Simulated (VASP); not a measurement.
# NbAs2 (C2/m) in VASP: further runs, part 2 of 2

VASP 6.6.1. Earlier steps stand in the parts before.

**3. Single point, LDA**

This run uses another cell than the first one, of 17.39 Å³/atom.

Contents of INCAR:

```
SYSTEM = NbAs2
PREC     = Accurate       ! precision mode
ENCUT    = 500            ! plane-wave cutoff, eV
EDIFF    = 1E-6           ! SCF threshold, eV
ISMEAR   = 0              ! smearing method
SIGMA    = 0.1            ! smearing width, eV
LREAL    = .False.        ! projectors in reciprocal space
LASPH    = .True.         ! aspherical terms in the spheres
NELM     = 120            ! most SCF steps
ALGO     = Normal         ! electronic algorithm
ISIF     = 2              ! what is computed and relaxed
LWAVE    = .False.        ! write WAVECAR
LCHARG   = .False.        ! write CHGCAR
NBANDS   = 32             ! bands
GGA_COMPAT= .False.
```

Contents of KPOINTS:

```
Automatic mesh
0
Gamma
  12 12 6
  0 0 0
```

Contents of POSCAR:

```
NbAs2
1.0
    4.6373833576     -1.6716536769      0.0012113616
    4.6373833576      1.6716536769      0.0012113616
   -3.7910464307      0.0000000000      6.7279303555
Nb As
2 4
Direct
    0.1569306209      0.1569306209      0.1956588796
    0.8430693791      0.8430693791      0.8043411204
    0.4053538793      0.4053538793      0.1083073902
    0.5946461207      0.5946461207      0.8916926098
    0.8589144918      0.8589144918      0.4715052862
    0.1410855082      0.1410855082      0.5284947138
```

Potentials or basis: VASP PAW LDA potentials, release 64 (Nb_sv, As).

Run with:

```
$ cat potpaw_LDA.64/Nb_sv/POTCAR potpaw_LDA.64/As/POTCAR > POTCAR
$ mpirun -np 1 vasp_std > vasp.out
```

OUTCAR:

```text
SYSTEM = NbAs2
   PREC = Accurate
   ENCUT = 500
   EDIFF = 1E-6
   ISMEAR = 0
   LREAL = .False.
   LASPH = .True.
   NELM = 120
   ISIF = 2

 ion  position               nearest neighbor table
   1  0.157  0.157  0.196-   5 2.63   5 2.63   6 2.65   3 2.67   3 2.67   3 2.70   4 2.70   4 2.70
                             2 3.00
   2  0.843  0.843  0.804-   6 2.63   6 2.63   5 2.65   4 2.67   4 2.67   4 2.70   3 2.70   3 2.70
                             1 3.00
   3  0.405  0.405  0.108-   1 2.67   1 2.67   1 2.70   2 2.70   2 2.70
   4  0.595  0.595  0.892-   2 2.67   2 2.67   2 2.70   1 2.70   1 2.70
   5  0.859  0.859  0.472-   6 2.43   1 2.63   1 2.63   2 2.65   6 2.82   6 2.82
   6  0.141  0.141  0.528-   5 2.43   2 2.63   2 2.63   1 2.65   5 2.82   5 2.82

  LATTYP: Found a base centered monoclinic cell.
 ALAT       =     9.2747670316
 B/A-ratio  =     0.3604734591
 C/A-ratio  =     0.8326359835
 COS(beta)  =    -0.4906813226

  Lattice vectors:

 A1 = (   4.6373833576,  -1.6716536769,   0.0012113616)
 A2 = (   4.6373833576,   1.6716536769,   0.0012113616)
 A3 = (  -3.7910464307,   0.0000000000,   6.7279303555)

Analysis of symmetry for initial positions (statically):
=====================================================================
 Subroutine PRICEL returns:
 Original cell was already a primitive cell.

 Routine SETGRP: Setting up the symmetry group for a
 base centered monoclinic supercell.

 Subroutine GETGRP returns: Found  4 space group operations
 (whereof  4 operations were pure point group operations)
 out of a pool of  4 trial point group operations.

The static configuration has the point symmetry C_2h.

Analysis of symmetry for dynamics (positions and initial velocities):
=====================================================================
 Subroutine PRICEL returns:
 Original cell was already a primitive cell.

 Routine SETGRP: Setting up the symmetry group for a
 base centered monoclinic supercell.

 Subroutine GETGRP returns: Found  4 space group operations
 (whereof  4 operations were pure point group operations)
 out of a pool of  4 trial point group operations.

The dynamic configuration has the point symmetry C_2h.

 Subroutine INISYM returns: Found  4 space group operations
 (whereof  4 operations are pure point group operations),
 and found     1 'primitive' translations

----------------------------------------------------------------------------------------

                                     Primitive cell

  volume of cell :     104.3265

  direct lattice vectors                    reciprocal lattice vectors
     4.637383358 -1.671653677  0.001211362     0.107803556 -0.299105016  0.060745023
     4.637383358  1.671653677  0.001211362     0.107803556  0.299105016  0.060745023
    -3.791046431  0.000000000  6.727930355    -0.000038820  0.000000000  0.148612245

  length of vectors
     4.929477851  4.929477851  7.722504769     0.323690246  0.323690246  0.148612250

  position of ions in fractional coordinates (direct lattice)
     0.156930621  0.156930621  0.195658880
     0.843069379  0.843069379  0.804341120
     0.405353879  0.405353879  0.108307390
     0.594646121  0.594646121  0.891692610
[... 39 lines left out ...]
            Coordinates               Weight
  0.000000  0.000000  0.000000      1.000000
  0.083333 -0.000000 -0.000000      4.000000
  0.166667  0.000000 -0.000000      4.000000
  0.250000  0.000000  0.000000      4.000000
  0.333333 -0.000000 -0.000000      4.000000
  0.416667 -0.000000  0.000000      4.000000
[... 16 lines left out ...]
  0.500000  0.166667  0.000000      4.000000
 -0.416667  0.166667 -0.000000      4.000000
 [... further k-points ...]
   k-points           NKPTS =    242   k-points in BZ     NKDIM =    242   number of bands    NBANDS=     32
   number of dos      NEDOS =    301   number of ions     NIONS =      6
   total plane-waves  NPLWV =  72576
   dimension x,y,z NGX =    36 NGY =   36 NGZ =   56
   dimension x,y,z NGXF=    72 NGYF=   72 NGZF=  112
   ions per type =               2   4
   NGX,Y,Z   is equivalent  to a cutoff of  12.14, 12.14, 12.06 a.u.
   NGXF,Y,Z  is equivalent  to a cutoff of  24.28, 24.28, 24.11 a.u.
 SYSTEM =  NbAs2
   PREC   = accura    normal or accurate (medium, high low for compatibility)
   ISTART =      0    job   : 0-new  1-cont  2-samecut
   ICHARG =      2    charge: 1-file 2-atom 10-const
   ISPIN  =      1    spin polarized calculation?
   LNONCOLLINEAR =      F non collinear calculations
   LSORBIT =      F    spin-orbit coupling
   LASPH  =      T    aspherical Exc in radial PAW
   ENCUT  =  500.0 eV  36.75 Ry    6.06 a.u.   8.99  8.99 14.08*2*pi/ulx,y,z
   NELM   =    120;   NELMIN=  2; NELMDL= -5     # of ELM steps
   EDIFF  = 0.1E-05   stopping-criterion for ELM
   LREAL  =      F    real-space projection
   EDIFFG = 0.1E-04   stopping-criterion for IOM
   NSW    =      0    number of steps for IOM
   IBRION =     -1    ionic relax: 0-MD 1-quasi-New 2-CG
   NFREE  =      0    steps in history (QN), initial steepest desc. (CG)
   ISIF   =      2    stress and relaxation
   ISYM   =      2    0-nonsym 1-usesym 2-fastsym
   POTIM  = 0.5000    time-step for ionic-motion
   TEBEG  =    0.0;   TEEND  =   0.0 temperature during run
   PSTRESS=    0.0 pullay stress
   NELECT =      46.0000    total number of electrons
   NUPDOWN=      -1.0000    fix difference up-down
   EMIN   =  10.00;   EMAX   =-10.00  energy-range for DOS
   EFERMI =   0.00;   METHOD = LEGACY
   ISMEAR =     0;   SIGMA  =   0.10  broadening in eV -4-tet -1-fermi 0-gaus
   EFERMI_NEDOS =   21; number of points for ismear=-14 and -15
   IALGO  =     38    algorithm
   IMIX   =      4    mixing-type and parameters
     AMIX     =   0.40;   BMIX     =  1.00
     AMIX_MAG =   1.60;   BMIX_MAG =  1.00
  volume/ion in A,a.u.               =      17.39       117.34
  Fermi-wavevector in a.u.,A,eV,Ry     =   1.246032  2.354659 21.124348  1.552596
  Thomas-Fermi vector in A             =   2.380228
   LORBIT       =      0    0 simple, 1 ext, 2 COOP (PROOUT), +10 PAW based schemes
   GGA     = CA    functional components
   LHFCALC =     F    Hartree Fock is set to
   AEXX    =    0.0000 exact exchange contribution
   IVDW    =     0    specifies the selected vdW correction
   LEPSILON=     F    determine dielectric tensor
   LRPA    =     F    only Hartree local field effects (RPA)
 non-spin polarized calculation
 Gauss-broadening in eV      SIGMA  =   0.10
  energy-cutoff  :      500.00
  volume of cell :      104.33
 maximum number of plane-waves:      2668
   NGX = 17   NGY = 17   NGZ = 29

 number of electron      46.0000000 magnetization

 Free energy of the ion-electron system (eV)
  ---------------------------------------------------
  ext. energy  EPLUGINS =         0.00000000
  ---------------------------------------------------
  free energy    TOTEN  =       -47.71140886 eV

  energy without entropy =      -47.70857481  energy(sigma->0) =      -47.70999183

 E-fermi :   8.6420     XC(G=0): -11.7133

 val. band max:        8.6309855490   @ k =   0.3333   0.2500   0.3333
 cond. band min:       8.6425226983   @ k =  -0.4167   0.4167   0.3333
 fundamental gap:      0.0115371493
 Fermi energy:         8.6419949184

 k-point     1 :       0.0000    0.0000    0.0000
  band No.  band energies     occupation
      1     -45.9349      2.00000
      2     -45.9004      2.00000
      3     -22.4011      2.00000
      4     -22.2628      2.00000
      5     -22.2232      2.00000
      6     -22.1164      2.00000
[... 829 lines left out ...]
     31      13.1198      0.00000
     32      13.3846      0.00000

 [... further k-points ...]

------------------------ aborting loop because EDIFF is reached ----------------------------------------

  FORCE on cell =-STRESS in cart. coord.  units (eV):
  Direction    XX          YY          ZZ          XY          YZ          ZX
  --------------------------------------------------------------------------------------
  -------------------------------------------------------------------------------------
  Total        0.2789581      0.1443794      0.1709275      0.0000000      0.0000000      0.0062655
  in kB        4.2840537      2.2172824      2.6249908      0.0000000      0.0000000      0.0962213
  external PRESSURE =       3.0421090 kB  Pullay stress =       0.0000000 kB

 VOLUME and BASIS-vectors are now :
 -----------------------------------------------------------------------------
  energy-cutoff  :      500.00
  volume of cell :      104.33
      direct lattice vectors                 reciprocal lattice vectors
     4.637383358 -1.671653677  0.001211362     0.107803556 -0.299105016  0.060745023
     4.637383358  1.671653677  0.001211362     0.107803556  0.299105016  0.060745023
    -3.791046431  0.000000000  6.727930355    -0.000038820  0.000000000  0.148612245

 POSITION                                       TOTAL-FORCE (eV/Angst)
 -----------------------------------------------------------------------------------
      0.71374      0.00000      1.31676         0.002237      0.000000      0.000089
      4.76998      0.00000      5.41359        -0.002237      0.000000     -0.000089
      3.34896      0.00000      0.72967        -0.014693      0.000000      0.013835
      2.13476      0.00000      6.00069         0.014693      0.000000     -0.013835
      6.17873      0.00000      3.17434        -0.020510      0.000000     -0.008454
     -0.69501      0.00000      3.55602         0.020510      0.000000      0.008454
 -----------------------------------------------------------------------------------
    total drift:                                0.000000      0.000000     -0.000000

  FREE ENERGIE OF THE ION-ELECTRON SYSTEM (eV)
  ---------------------------------------------------
  free  energy   TOTEN  =       -47.7114088563 eV

  energy  without entropy=      -47.7085748134  energy(sigma->0) =      -47.70999183
```

It took 26 min on 1 thread of Oxide Virtual Turin-like, shared host; peak memory 0.64 GiB.

Results:

* Free energy: -47.7114 eV
* Pressure: 0.3 GPa
* Largest force: 0.022 eV/Å
* Band gap on the k mesh: zero (bands 23 and 24 overlap by 0.32 eV)

Forces on the atoms (eV/Å):
```
Nb   0.002  0.000  0.000
Nb  -0.002  0.000  0.000
As  -0.015  0.000  0.014
As   0.015  0.000 -0.014
As  -0.021  0.000 -0.008
As   0.021  0.000  0.008
```

The gap in the log of VASP goes by the Fermi energy; the results here count the filled bands.